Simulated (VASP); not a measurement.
# Mg2Ti3O3 (P4/mmm) in VASP: single point with PBE

Aim: the single point of Mg2Ti3O3 with PBE.

Everything below comes from runs of VASP 6.6.1. Logs are shortened: lines on timing, memory, paths and dates and some standing lists are left out, and cuts for length are marked.

## Step 1: The cell of the first run

Symmetry: P4/mmm, No. 123, tetragonal system. Conventional cell: a = 4.383 Å, b = 4.383 Å, c = 5.426 Å, α = 90.00°, β = 90.00°, γ = 90.00°. Mg (site symmetry 4/mmm) has 4 O at 2.19 Å and 2 Ti at 2.71 Å within 2.9 Å. Mg (site symmetry 4/mmm) has 6 O at 2.19 to 2.71 Å within 2.9 Å. Within 2.9 Å of Ti (site symmetry mmm) lie 2 Ti at 2.19 Å and 4 O at 2.19 to 2.71 Å. Within 2.9 Å of Ti (site symmetry 4/mmm) lie 4 Ti at 2.19 Å and 2 Mg at 2.71 Å. Within 2.9 Å of O (site symmetry 4/mmm) lie 4 Ti at 2.19 Å and 2 Mg at 2.71 Å. O (site symmetry mmm) has 4 Mg at 2.19 Å and 2 Ti at 2.71 Å within 2.9 Å.

The cell was generated, and may not be a known phase.

## Step 2: Single point, PBE, collinear spin

INCAR reads:

```
SYSTEM = Mg2Ti3O3
ALGO = Normal
EDIFF = 1E-6
ENCUT = 840
GGA = PE
GGA_COMPAT = .FALSE.
ISIF = 2
ISMEAR = 0
ISPIN = 2
LASPH = .TRUE.
LCHARG = .FALSE.
LMAXMIX = 4
LORBIT = 11
LREAL = .FALSE.
LWAVE = .FALSE.
MAGMOM = 0 0 1 1 1 0 0 0
NBANDS = 51
NELM = 200
PREC = Accurate
SIGMA = 0.2
```

KPOINTS reads:

```
k-points
0
G
  4 4 2
  0 0 0
```

POSCAR reads:

```
Mg2Ti3O3
1.0
    4.3825007698      0.0000000000      0.0000000000
    0.0000000000      4.3825007698      0.0000000000
    0.0000000000      0.0000000000      5.4264300822
Mg Ti O
2 3 3
Direct
    0.0000000000      0.0000000000      0.0000000000
    0.5000000000      0.5000000000      0.0000000000
    0.0000000000      0.5000000000      0.5000000000
    0.5000000000      0.0000000000      0.5000000000
    0.0000000000      0.0000000000      0.5000000000
    0.5000000000      0.5000000000      0.5000000000
    0.0000000000      0.5000000000      0.0000000000
    0.5000000000      0.0000000000      0.0000000000
```

Potentials or basis: VASP PAW PBE potentials, release 64 (Mg_sv, Ti_sv, O).

Run with:

```sh
cat potpaw_PBE.64/Mg_sv/POTCAR potpaw_PBE.64/Ti_sv/POTCAR potpaw_PBE.64/O/POTCAR > POTCAR
mpirun -np 1 vasp_std > vasp.out
```

OUTCAR:

```text
SYSTEM = Mg2Ti3O3
   EDIFF = 1E-6
   ENCUT = 840
   GGA = PE
   ISIF = 2
   ISMEAR = 0
   ISPIN = 2
   LASPH = .TRUE.
   LORBIT = 11
   LREAL = .FALSE.
   NELM = 200
   PREC = Accurate

 ion  position               nearest neighbor table
   1  0.000  0.000  0.000-
   2  0.500  0.500  0.000-
   3  0.000  0.500  0.500-   5 2.19   6 2.19   5 2.19   6 2.19
   4  0.500  0.000  0.500-   5 2.19   6 2.19   6 2.19   5 2.19
   5  0.000  0.000  0.500-   3 2.19   4 2.19   3 2.19   4 2.19
   6  0.500  0.500  0.500-   3 2.19   4 2.19   4 2.19   3 2.19
   7  0.000  0.500  0.000-
   8  0.500  0.000  0.000-

  LATTYP: Found a simple tetragonal cell.
 ALAT       =     4.3825007698
 C/A-ratio  =     1.2382040226

  Lattice vectors:

 A1 = (   4.3825007698,   0.0000000000,   0.0000000000)
 A2 = (   0.0000000000,   4.3825007698,   0.0000000000)
 A3 = (   0.0000000000,   0.0000000000,   5.4264300822)

Analysis of symmetry for initial positions (statically):
=====================================================================
 Subroutine PRICEL returns:
 Original cell was already a primitive cell.

 Routine SETGRP: Setting up the symmetry group for a
 simple tetragonal supercell.

 Subroutine GETGRP returns: Found 16 space group operations
 (whereof 16 operations were pure point group operations)
 out of a pool of 16 trial point group operations.

The static configuration has the point symmetry D_4h.

Analysis of symmetry for dynamics (positions and initial velocities):
=====================================================================
 Subroutine PRICEL returns:
 Original cell was already a primitive cell.

 Routine SETGRP: Setting up the symmetry group for a
 simple tetragonal supercell.

 Subroutine GETGRP returns: Found 16 space group operations
 (whereof 16 operations were pure point group operations)
 out of a pool of 16 trial point group operations.

The dynamic configuration has the point symmetry D_4h.

Analysis of structural, dynamic, and magnetic symmetry:
=====================================================================
 Subroutine PRICEL returns:
 Original cell was already a primitive cell.

 Routine SETGRP: Setting up the symmetry group for a
 simple tetragonal supercell.

 Subroutine GETGRP returns: Found 16 space group operations
 (whereof 16 operations were pure point group operations)
 out of a pool of 16 trial point group operations.

The overall configuration has the point symmetry D_4h.

 Subroutine INISYM returns: Found 16 space group operations
 (whereof 16 operations are pure point group operations),
 and found     1 'primitive' translations

----------------------------------------------------------------------------------------

                                     Primitive cell

  volume of cell :     104.2217

  direct lattice vectors                    reciprocal lattice vectors
     4.382500770  0.000000000  0.000000000     0.228180222  0.000000000  0.000000000
     0.000000000  4.382500770  0.000000000     0.000000000  0.228180222  0.000000000
     0.000000000  0.000000000  5.426430082     0.000000000  0.000000000  0.184283218

  length of vectors
     4.382500770  4.382500770  5.426430082     0.228180222  0.228180222  0.184283218

  position of ions in fractional coordinates (direct lattice)
     0.000000000  0.000000000  0.000000000
     0.500000000  0.500000000  0.000000000
     0.000000000  0.500000000  0.500000000
     0.500000000  0.000000000  0.500000000
     0.000000000  0.000000000  0.500000000
     0.500000000  0.500000000  0.500000000
     0.000000000  0.500000000  0.000000000
     0.500000000  0.000000000  0.000000000

  ion indices of the primitive-cell ions
   primitive index   ion index
                 1           1
                 2           2
                 3           3
                 4           4
                 5           5
                 6           6
                 7           7
                 8           8

----------------------------------------------------------------------------------------

 KPOINTS: k-points

Automatic generation of k-mesh.
 Grid dimensions read from file:
 generate k-points for:    4    4    2

 Generating k-lattice:

  Cartesian coordinates                     Fractional coordinates (reciprocal lattice)
     0.057045056  0.000000000  0.000000000     0.250000000  0.000000000  0.000000000
     0.000000000  0.057045056  0.000000000     0.000000000  0.250000000  0.000000000
     0.000000000  0.000000000  0.092141609     0.000000000  0.000000000  0.500000000

  Length of vectors
     0.057045056  0.057045056  0.092141609

  Shift w.r.t. Gamma in fractional coordinates (k-lattice)
     0.000000000  0.000000000  0.000000000

 Subroutine IBZKPT returns following result:
 ===========================================

 Found     12 irreducible k-points:

 Following reciprocal coordinates:
            Coordinates               Weight
  0.000000  0.000000  0.000000      1.000000
  0.250000  0.000000  0.000000      4.000000
  0.500000  0.000000  0.000000      2.000000
  0.250000  0.250000  0.000000      4.000000
  0.500000  0.250000  0.000000      4.000000
  0.500000  0.500000  0.000000      1.000000
  0.000000  0.000000  0.500000      1.000000
  0.250000  0.000000  0.500000      4.000000
  0.500000  0.000000  0.500000      2.000000
  0.250000  0.250000  0.500000      4.000000
  0.500000  0.250000  0.500000      4.000000
  0.500000  0.500000  0.500000      1.000000
   k-points           NKPTS =     12   k-points in BZ     NKDIM =     12   number of bands    NBANDS=     51
   number of dos      NEDOS =    301   number of ions     NIONS =      8
   total plane-waves  NPLWV =  95256
   dimension x,y,z NGX =    42 NGY =   42 NGZ =   54
   dimension x,y,z NGXF=    84 NGYF=   84 NGZF=  108
   ions per type =               2   3   3
   NGX,Y,Z   is equivalent  to a cutoff of  15.93, 15.93, 16.54 a.u.
   NGXF,Y,Z  is equivalent  to a cutoff of  31.86, 31.86, 33.09 a.u.
 SYSTEM =  Mg2Ti3O3
   PREC   = accura    normal or accurate (medium, high low for compatibility)
   ISTART =      0    job   : 0-new  1-cont  2-samecut
   ICHARG =      2    charge: 1-file 2-atom 10-const
   ISPIN  =      2    spin polarized calculation?
   LNONCOLLINEAR =      F non collinear calculations
   LSORBIT =      F    spin-orbit coupling
   LASPH  =      T    aspherical Exc in radial PAW
   ENCUT  =  840.0 eV  61.74 Ry    7.86 a.u.  10.36 10.36 12.82*2*pi/ulx,y,z
   NELM   =    200;   NELMIN=  2; NELMDL= -5     # of ELM steps
   EDIFF  = 0.1E-05   stopping-criterion for ELM
   LREAL  =      F    real-space projection
   EDIFFG = 0.1E-04   stopping-criterion for IOM
   NSW    =      0    number of steps for IOM
   IBRION =     -1    ionic relax: 0-MD 1-quasi-New 2-CG
   NFREE  =      0    steps in history (QN), initial steepest desc. (CG)
   ISIF   =      2    stress and relaxation
   ISYM   =      2    0-nonsym 1-usesym 2-fastsym
   POTIM  = 0.5000    time-step for ionic-motion
   TEBEG  =    0.0;   TEEND  =   0.0 temperature during run
   PSTRESS=    0.0 pullay stress
   NELECT =      74.0000    total number of electrons
   NUPDOWN=      -1.0000    fix difference up-down
   EMIN   =  10.00;   EMAX   =-10.00  energy-range for DOS
   EFERMI =   0.00;   METHOD = LEGACY
   ISMEAR =     0;   SIGMA  =   0.20  broadening in eV -4-tet -1-fermi 0-gaus
   EFERMI_NEDOS =   21; number of points for ismear=-14 and -15
   IALGO  =     38    algorithm
   IMIX   =      4    mixing-type and parameters
     AMIX     =   0.40;   BMIX     =  1.00
     AMIX_MAG =   1.60;   BMIX_MAG =  1.00
  volume/ion in A,a.u.               =      13.03        87.92
  Fermi-wavevector in a.u.,A,eV,Ry     =   1.460493  2.759931 29.021749  2.133038
  Thomas-Fermi vector in A             =   2.576936
   LORBIT       =     11    0 simple, 1 ext, 2 COOP (PROOUT), +10 PAW based schemes
   GGA     = PE    functional components
   LHFCALC =     F    Hartree Fock is set to
   AEXX    =    0.0000 exact exchange contribution
   IVDW    =     0    specifies the selected vdW correction
   LEPSILON=     F    determine dielectric tensor
   LRPA    =     F    only Hartree local field effects (RPA)
 spin polarized calculation
 Gauss-broadening in eV      SIGMA  =   0.20
  energy-cutoff  :      840.00
  volume of cell :      104.22
 maximum number of plane-waves:      5837
 NGX is ok and might be reduce to    42

 number of electron      73.9999991 magnetization       0.0032216

 Free energy of the ion-electron system (eV)
  ---------------------------------------------------
  ext. energy  EPLUGINS =         0.00000000
  ---------------------------------------------------
  free energy    TOTEN  =       -49.20401515 eV

  energy without entropy =      -49.12023071  energy(sigma->0) =      -49.16212293

 E-fermi :   6.7195     XC(G=0): -10.9155

 val. band max:        6.6938356071   @ k =   0.5000   0.2500   0.5000
 cond. band min:       6.7701361189   @ k =   0.5000   0.0000   0.5000
 fundamental gap:      0.0763005118
 Fermi energy:         6.7194738228

 spin component 1

 k-point     1 :       0.0000    0.0000    0.0000
  band No.  band energies     occupation
      1     -69.6608      1.00000
      2     -68.7836      1.00000
      3     -50.3341      1.00000
      4     -50.1304      1.00000
      5     -48.6319      1.00000
      6     -36.5050      1.00000
[... 41 lines left out ...]
     48      11.6872      0.00000
     49      11.6872      0.00000

 k-point     2 :       0.2500    0.0000    0.0000
  band No.  band energies     occupation
      1     -69.6606      1.00000
      2     -68.7835      1.00000
      3     -50.2926      1.00000
      4     -50.1400      1.00000
      5     -48.6776      1.00000
      6     -36.5049      1.00000
[... 512 lines left out ...]
 k-point    12 :       0.5000    0.5000    0.5000
  band No.  band energies     occupation
      1     -69.6607      1.00000
      2     -68.7835      1.00000
      3     -50.1598      1.00000
      4     -50.1598      1.00000
      5     -48.8319      1.00000
      6     -36.5049      1.00000
[... 41 lines left out ...]
     48       9.7221      0.00000
     49      10.6506      0.00000
 Fermi energy:         6.7194738228

 spin component 2

 k-point     1 :       0.0000    0.0000    0.0000
  band No.  band energies     occupation
      1     -69.6608      1.00000
      2     -68.7835      1.00000
      3     -50.3340      1.00000
      4     -50.1304      1.00000
      5     -48.6308      1.00000
      6     -36.5050      1.00000
[... 41 lines left out ...]
     48      11.6879      0.00000
     49      11.6879      0.00000

 k-point     2 :       0.2500    0.0000    0.0000
  band No.  band energies     occupation
      1     -69.6606      1.00000
      2     -68.7834      1.00000
      3     -50.2925      1.00000
      4     -50.1400      1.00000
      5     -48.6765      1.00000
      6     -36.5049      1.00000
[... 512 lines left out ...]
 k-point    12 :       0.5000    0.5000    0.5000
  band No.  band energies     occupation
      1     -69.6607      1.00000
      2     -68.7834      1.00000
      3     -50.1599      1.00000
      4     -50.1599      1.00000
      5     -48.8307      1.00000
      6     -36.5049      1.00000
[... 41 lines left out ...]
     48       9.7222      0.00000
     49      10.6507      0.00000
 [bands above 49 left out]

------------------------ aborting loop because EDIFF is reached ----------------------------------------

  FORCE on cell =-STRESS in cart. coord.  units (eV):
  Direction    XX          YY          ZZ          XY          YZ          ZX
  --------------------------------------------------------------------------------------
  -------------------------------------------------------------------------------------
  Total        0.4221388      0.4221388     -0.3838902      0.0000000      0.0000000     -0.0000000
  in kB        6.4894456      6.4894456     -5.9014585      0.0000000      0.0000000     -0.0000000
  external PRESSURE =       2.3591442 kB  Pullay stress =       0.0000000 kB

 VOLUME and BASIS-vectors are now :
 -----------------------------------------------------------------------------
  energy-cutoff  :      840.00
  volume of cell :      104.22
      direct lattice vectors                 reciprocal lattice vectors
     4.382500770  0.000000000  0.000000000     0.228180222  0.000000000  0.000000000
     0.000000000  4.382500770  0.000000000     0.000000000  0.228180222  0.000000000
     0.000000000  0.000000000  5.426430082     0.000000000  0.000000000  0.184283218

 POSITION                                       TOTAL-FORCE (eV/Angst)
 -----------------------------------------------------------------------------------
      0.00000      0.00000      0.00000         0.000000      0.000000      0.000000
      2.19125      2.19125      0.00000         0.000000      0.000000      0.000000
      0.00000      2.19125      2.71322         0.000000      0.000000      0.000000
      2.19125      0.00000      2.71322         0.000000      0.000000      0.000000
      0.00000      0.00000      2.71322         0.000000      0.000000      0.000000
      2.19125      2.19125      2.71322         0.000000      0.000000      0.000000
      0.00000      2.19125      0.00000         0.000000      0.000000      0.000000
      2.19125      0.00000      0.00000         0.000000      0.000000      0.000000
 -----------------------------------------------------------------------------------
    total drift:                                0.000000      0.000000     -0.000000

  FREE ENERGIE OF THE ION-ELECTRON SYSTEM (eV)
  ---------------------------------------------------
  free  energy   TOTEN  =       -49.2040151504 eV

  energy  without entropy=      -49.1202307096  energy(sigma->0) =      -49.16212293

 total charge

# of ion       s       p       d       tot
------------------------------------------
    1        2.083   5.996   0.028   8.106
    2        2.061   5.981   0.022   8.064
    3        2.188   6.059   2.264  10.510
    4        2.188   6.059   2.264  10.510
    5        2.352   6.082   2.678  11.112
    6        1.552   3.416   0.000   4.967
    7        1.559   3.385   0.000   4.944
    8        1.559   3.385   0.000   4.944
--------------------------------------------------
tot         15.543  40.360   7.256  63.158

 magnetization (x)

# of ion       s       p       d       tot
------------------------------------------
    1        0.000   0.000   0.000   0.000
    2       -0.000  -0.000  -0.000  -0.000
    3       -0.000   0.000  -0.000  -0.000
    4       -0.000   0.000  -0.000  -0.000
    5        0.000   0.000   0.001   0.001
    6        0.000   0.000   0.000   0.000
    7        0.000   0.000   0.000   0.000
    8        0.000   0.000   0.000   0.000
--------------------------------------------------
tot          0.000   0.000   0.001   0.002
```

Run time: 8 min. Hardware: 1 thread of Intel Xeon Platinum 8259CL at 2.50GHz (Skylake/Cascade Lake), shared host; peak memory 0.46 GiB.

What came out:

```yaml
Free_energy: -49.2040 eV
Pressure: 0.2 GPa
Band_gap_on_the_k_mesh: zero (filled and empty bands overlap)
Net_moment: 0.00 μB per cell
Valence_electrons_inside_the_program's_atomic_spheres: Mg 8.11, 8.06; Ti 10.51, 11.11 (each value once); O 4.97, 4.94 (each value once)
```

Caveat: the k points lie up to 0.58 Å⁻¹ apart, too coarse for converged energies and pressures of a metal.

The gap in the log of VASP goes by the Fermi energy; the results here count the filled bands.